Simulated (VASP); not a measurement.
# AlNi (Pm-3m) in VASP: single point with PBE+D3(BJ)

Aim: the single point of AlNi with PBE+D3(BJ).

Program: VASP 6.6.1. These are calculated values, not measurements. Logs are shortened: lines on timing, memory, paths and dates and some standing lists are left out, and cuts for length are marked.

### 1 The cell of the first run

It takes space group Pm-3m (No. 221, cubic). The conventional cell has a = 2.857 Å, b = 2.857 Å, c = 2.857 Å, α = 90.00°, β = 90.00°, γ = 90.00°. Within 3.3 Å of Ni (site symmetry m-3m) lie 8 Al at 2.47 Å and 6 Ni at 2.86 Å. Al (site symmetry m-3m) has 8 Ni at 2.47 Å and 6 Al at 2.86 Å within 3.3 Å.

### 2 Single point, PBE+D3(BJ)

Contents of INCAR:

```
SYSTEM = AlNi
  ALGO = Normal
  EDIFF = 1E-6
  ENCUT = 600
  GGA = PE
  GGA_COMPAT = .False.
  ISIF = 2
  ISMEAR = 0
  IVDW = 12
  LASPH = .True.
  LCHARG = .False.
  LREAL = .False.
  LWAVE = .False.
  NBANDS = 14
  NELM = 120
  PREC = Accurate
  SIGMA = 0.1
```

Contents of KPOINTS:

```
k-points
0
Gamma
  14 14 14
  0 0 0
```

Contents of POSCAR:

```
AlNi
1.0
    2.8569508681      0.0000000000      0.0000000000
    0.0000000000      2.8569508681      0.0000000000
    0.0000000000      0.0000000000      2.8569508681
Ni Al
1 1
Direct
    0.0000000000      0.0000000000      0.0000000000
    0.5000000000      0.5000000000      0.5000000000
```

Potentials or basis: VASP PAW PBE potentials, release 64 (Ni, Al).

The run is started by

```sh
cat potpaw_PBE.64/Ni/POTCAR potpaw_PBE.64/Al/POTCAR > POTCAR
mpirun -np 1 vasp_std > vasp.out
```

OUTCAR:

```text
SYSTEM = AlNi
   EDIFF = 1E-6
   ENCUT = 600
   GGA = PE
   ISIF = 2
   ISMEAR = 0
   IVDW = 12
   LASPH = .True.
   LREAL = .False.
   NELM = 120
   PREC = Accurate
 IVDW          = 12

 ion  position               nearest neighbor table
   1  0.000  0.000  0.000-   2 2.47   2 2.47   2 2.47   2 2.47   2 2.47   2 2.47   2 2.47   2 2.47

   2  0.500  0.500  0.500-   1 2.47   1 2.47   1 2.47   1 2.47   1 2.47   1 2.47   1 2.47   1 2.47

  LATTYP: Found a simple cubic cell.
 ALAT       =     2.8569508681

  Lattice vectors:

 A1 = (   2.8569508681,   0.0000000000,   0.0000000000)
 A2 = (   0.0000000000,   2.8569508681,   0.0000000000)
 A3 = (   0.0000000000,   0.0000000000,   2.8569508681)

Analysis of symmetry for initial positions (statically):
=====================================================================
 Subroutine PRICEL returns:
 Original cell was already a primitive cell.

 Routine SETGRP: Setting up the symmetry group for a
 simple cubic supercell.

 Subroutine GETGRP returns: Found 48 space group operations
 (whereof 48 operations were pure point group operations)
 out of a pool of 48 trial point group operations.

The static configuration has the point symmetry O_h .

Analysis of symmetry for dynamics (positions and initial velocities):
=====================================================================
 Subroutine PRICEL returns:
 Original cell was already a primitive cell.

 Routine SETGRP: Setting up the symmetry group for a
 simple cubic supercell.

 Subroutine GETGRP returns: Found 48 space group operations
 (whereof 48 operations were pure point group operations)
 out of a pool of 48 trial point group operations.

The dynamic configuration has the point symmetry O_h .

 Subroutine INISYM returns: Found 48 space group operations
 (whereof 48 operations are pure point group operations),
 and found     1 'primitive' translations

----------------------------------------------------------------------------------------

                                     Primitive cell

  volume of cell :      23.3189

  direct lattice vectors                    reciprocal lattice vectors
     2.856950868  0.000000000  0.000000000     0.350023520  0.000000000  0.000000000
     0.000000000  2.856950868  0.000000000     0.000000000  0.350023520  0.000000000
     0.000000000  0.000000000  2.856950868     0.000000000  0.000000000  0.350023520

  length of vectors
     2.856950868  2.856950868  2.856950868     0.350023520  0.350023520  0.350023520

  position of ions in fractional coordinates (direct lattice)
     0.000000000  0.000000000  0.000000000
     0.500000000  0.500000000  0.500000000

  ion indices of the primitive-cell ions
   primitive index   ion index
                 1           1
                 2           2

----------------------------------------------------------------------------------------

 KPOINTS: k-points

Automatic generation of k-mesh.
 Grid dimensions read from file:
 generate k-points for:   14   14   14

 Generating k-lattice:

  Cartesian coordinates                     Fractional coordinates (reciprocal lattice)
     0.025001680  0.000000000  0.000000000     0.071428571  0.000000000  0.000000000
     0.000000000  0.025001680  0.000000000     0.000000000  0.071428571  0.000000000
     0.000000000  0.000000000  0.025001680     0.000000000  0.000000000  0.071428571

  Length of vectors
     0.025001680  0.025001680  0.025001680

  Shift w.r.t. Gamma in fractional coordinates (k-lattice)
     0.000000000  0.000000000  0.000000000

 Subroutine IBZKPT returns following result:
 ===========================================

 Found    120 irreducible k-points:

 Following reciprocal coordinates:
            Coordinates               Weight
  0.000000  0.000000  0.000000      1.000000
  0.071429  0.000000  0.000000      6.000000
  0.142857  0.000000  0.000000      6.000000
  0.214286  0.000000  0.000000      6.000000
  0.285714  0.000000  0.000000      6.000000
  0.357143  0.000000  0.000000      6.000000
[... 16 lines left out ...]
  0.285714  0.214286  0.000000     24.000000
  0.357143  0.214286  0.000000     24.000000
 [... further k-points ...]
   k-points           NKPTS =    120   k-points in BZ     NKDIM =    120   number of bands    NBANDS=     14
   number of dos      NEDOS =    301   number of ions     NIONS =      2
   total plane-waves  NPLWV =  13824
   dimension x,y,z NGX =    24 NGY =   24 NGZ =   24
   dimension x,y,z NGXF=    48 NGYF=   48 NGZF=   48
   ions per type =               1   1
   NGX,Y,Z   is equivalent  to a cutoff of  13.97, 13.97, 13.97 a.u.
   NGXF,Y,Z  is equivalent  to a cutoff of  27.93, 27.93, 27.93 a.u.
 SYSTEM =  AlNi
   PREC   = accura    normal or accurate (medium, high low for compatibility)
   ISTART =      0    job   : 0-new  1-cont  2-samecut
   ICHARG =      2    charge: 1-file 2-atom 10-const
   ISPIN  =      1    spin polarized calculation?
   LNONCOLLINEAR =      F non collinear calculations
   LSORBIT =      F    spin-orbit coupling
   LASPH  =      T    aspherical Exc in radial PAW
   ENCUT  =  600.0 eV  44.10 Ry    6.64 a.u.   5.71  5.71  5.71*2*pi/ulx,y,z
   NELM   =    120;   NELMIN=  2; NELMDL= -5     # of ELM steps
   EDIFF  = 0.1E-05   stopping-criterion for ELM
   LREAL  =      F    real-space projection
   EDIFFG = 0.1E-04   stopping-criterion for IOM
   NSW    =      0    number of steps for IOM
   IBRION =     -1    ionic relax: 0-MD 1-quasi-New 2-CG
   NFREE  =      0    steps in history (QN), initial steepest desc. (CG)
   ISIF   =      2    stress and relaxation
   ISYM   =      2    0-nonsym 1-usesym 2-fastsym
   POTIM  = 0.5000    time-step for ionic-motion
   TEBEG  =    0.0;   TEEND  =   0.0 temperature during run
   PSTRESS=    0.0 pullay stress
   NELECT =      13.0000    total number of electrons
   NUPDOWN=      -1.0000    fix difference up-down
   EMIN   =  10.00;   EMAX   =-10.00  energy-range for DOS
   EFERMI =   0.00;   METHOD = LEGACY
   ISMEAR =     0;   SIGMA  =   0.10  broadening in eV -4-tet -1-fermi 0-gaus
   EFERMI_NEDOS =   21; number of points for ismear=-14 and -15
   IALGO  =     38    algorithm
   IMIX   =      4    mixing-type and parameters
     AMIX     =   0.40;   BMIX     =  1.00
     AMIX_MAG =   1.60;   BMIX_MAG =  1.00
  volume/ion in A,a.u.               =      11.66        78.68
  Fermi-wavevector in a.u.,A,eV,Ry     =   1.347369  2.546158 24.700056  1.815403
  Thomas-Fermi vector in A             =   2.475125
   LORBIT       =      0    0 simple, 1 ext, 2 COOP (PROOUT), +10 PAW based schemes
   GGA     = PE    functional components
   LHFCALC =     F    Hartree Fock is set to
   AEXX    =    0.0000 exact exchange contribution
   IVDW    =    12    specifies the selected vdW correction
   LEPSILON=     F    determine dielectric tensor
   LRPA    =     F    only Hartree local field effects (RPA)
 non-spin polarized calculation
 Gauss-broadening in eV      SIGMA  =   0.10
  energy-cutoff  :      600.00
  volume of cell :       23.32
 maximum number of plane-waves:       804
 NGX is ok and might be reduce to    24

 number of electron      13.0000008 magnetization

 Free energy of the ion-electron system (eV)
  ---------------------------------------------------
  ext. energy  EPLUGINS =         0.00000000
  ---------------------------------------------------
  free energy    TOTEN  =       -10.52159215 eV

  energy without entropy =      -10.51652486  energy(sigma->0) =      -10.51905851

 E-fermi :  10.3310     XC(G=0): -12.1696

 val. band max:       10.3236096309   @ k =   0.3571   0.2143   0.0714
 cond. band min:      10.3328104307   @ k =   0.3571   0.1429   0.1429
 fundamental gap:      0.0092007997
 Fermi energy:        10.3310377632

 k-point     1 :       0.0000    0.0000    0.0000
  band No.  band energies     occupation
      1      -0.9609      2.00000
      2       7.0136      2.00000
      3       7.0136      2.00000
      4       8.7684      2.00000
      5       8.7684      2.00000
      6       8.7684      2.00000
      7      15.9698      0.00000
      8      15.9698      0.00000
      9      15.9698      0.00000
     10      18.5686      0.00000
     11      18.5686      0.00000
     12      24.5607      0.00000
     13      31.5847      0.00000
     14      31.5847      0.00000

 k-point     2 :       0.0714    0.0000    0.0000
  band No.  band energies     occupation
      1      -0.8652      2.00000
      2       7.0069      2.00000
      3       7.0365      2.00000
      4       8.7262      2.00000
      5       8.7262      2.00000
      6       8.7729      2.00000
      7      14.9711      0.00000
      8      16.0963      0.00000
      9      16.0963      0.00000
     10      18.5725      0.00000
     11      19.4766      0.00000
     12      24.8893      0.00000
     13      30.5047      0.00000
     14      30.5047      0.00000

 k-point     3 :       0.1429    0.0000    0.0000
  band No.  band energies     occupation
      1      -0.5796      2.00000
      2       6.9627      2.00000
      3       7.1017      2.00000
      4       8.6123      2.00000
      5       8.6123      2.00000
      6       8.7856      2.00000
      7      13.3498      0.00000
      8      16.4638      0.00000
      9      16.4638      0.00000
     10      18.5836      0.00000
     11      20.7817      0.00000
     12      25.9335      0.00000
     13      28.7503      0.00000
     14      28.7503      0.00000
[... 324 lines left out ...]
 k-point    23 :       0.2857    0.2143    0.0000
  band No.  band energies     occupation
      1       1.3450      2.00000
      2       6.6896      2.00000
      3       7.2356      2.00000
      4       8.0113      2.00000
      5       8.3470      2.00000
      6       8.5497      2.00000
      7      11.0779      0.00000
      8      13.5501      0.00000
      9      18.7991      0.00000
     10      19.3640      0.00000
     11      22.1405      0.00000
     12      25.9138      0.00000
     13      26.4292      0.00000
     14      27.9848      0.00000

 k-point    24 :       0.3571    0.2143    0.0000
  band No.  band energies     occupation
      1       2.1246      2.00000
      2       6.0145      2.00000
      3       7.4110      2.00000
      4       7.9647      2.00000
      5       8.2223      2.00000
      6       8.5703      2.00000
      7      10.2589      1.69225
      8      14.1864      0.00000
      9      18.2971      0.00000
     10      19.6772      0.00000
     11      22.1039      0.00000
     12      24.4352      0.00000
     13      26.7022      0.00000
     14      28.2390      0.00000

 [... further k-points ...]

------------------------ aborting loop because EDIFF is reached ----------------------------------------

 Edisp (eV)   -0.90926

 E8    (eV) :    -0.4009

  FORCE on cell =-STRESS in cart. coord.  units (eV):
  Direction    XX          YY          ZZ          XY          YZ          ZX
  --------------------------------------------------------------------------------------
  -------------------------------------------------------------------------------------
  Total      -0.00514    -0.00514    -0.00514     0.00000     0.00000     0.00000
  in kB      -0.35309    -0.35309    -0.35309     0.00000     0.00000     0.00000
  external pressure =       -0.35 kB  Pullay stress =        0.00 kB

 VOLUME and BASIS-vectors are now :
 -----------------------------------------------------------------------------
  energy-cutoff  :      600.00
  volume of cell :       23.32
      direct lattice vectors                 reciprocal lattice vectors
     2.856950868  0.000000000  0.000000000     0.350023520  0.000000000  0.000000000
     0.000000000  2.856950868  0.000000000     0.000000000  0.350023520  0.000000000
     0.000000000  0.000000000  2.856950868     0.000000000  0.000000000  0.350023520

 POSITION                                       TOTAL-FORCE (eV/Angst)
 -----------------------------------------------------------------------------------
      0.00000      0.00000      0.00000         0.000000      0.000000      0.000000
      1.42848      1.42848      1.42848         0.000000      0.000000      0.000000
 -----------------------------------------------------------------------------------
    total drift:                                0.000000      0.000000      0.000000

  FREE ENERGIE OF THE ION-ELECTRON SYSTEM (eV)
  ---------------------------------------------------
  free  energy   TOTEN  =       -11.4308534392 eV

  energy  without entropy=      -11.4257861453  energy(sigma->0) =      -11.42831979
```

It used 22 s of CPU time on 1 thread of Intel(R) Xeon(R) Processor (Emerald Rapids), with other jobs on the host.

Results:

| Item | Value |
| --- | --- |
| Free energy | -11.4309 eV |
| Pressure | 0.0 GPa |
| Band gap on the k mesh | zero (an odd number of electrons rules out a gap without spin polarisation) |
| Dispersion energy per atom | -0.455 eV |

Spin polarisation is off, so any magnetic state and its effect on volume and gap are missing.
